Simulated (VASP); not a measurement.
Zr: single point with PBE

Zr:

```
CELL_PARAMETERS angstrom
3.23174 0.00000 0.00000
-1.61587 2.79877 0.00000
0.00000 0.00000 5.17199
ATOMIC_POSITIONS crystal
Zr 0.33333 0.66667 0.25000
Zr 0.66667 0.33333 0.75000
```

- Program: VASP 6.6.1
- Task: single point
- Functional: PBE
- Potentials or basis: VASP PAW PBE potentials, release 64 (Zr_sv)
- Cutoff: 500 eV
- k mesh: 15 × 15 × 8
- Occupations: gaussian, width 0.1 eV
- Spin: no spin polarisation
- Dipole correction: no
- Further INCAR settings: ALGO = Normal; EDIFF = 1e-06; NBANDS = 19

The pressure is 0.0 GPa and the band gap on the k mesh is zero (bands 12 and 13 overlap by 1.18 eV).

Levels at points of the mesh, in eV from the Fermi level:
```
           k point  band 10  band 11  band 12  band 13  band 14  band 15
(0.00, 0.00, 0.00)    -3.04     0.85     0.85     0.95     1.09     1.53
(0.00, 0.00, 0.50)    -3.98     0.00     0.00     0.77     0.77     0.77
```

Wall time 57 s on 1 thread of Intel Xeon 8481C (shared host), peak memory 0.22 GiB.
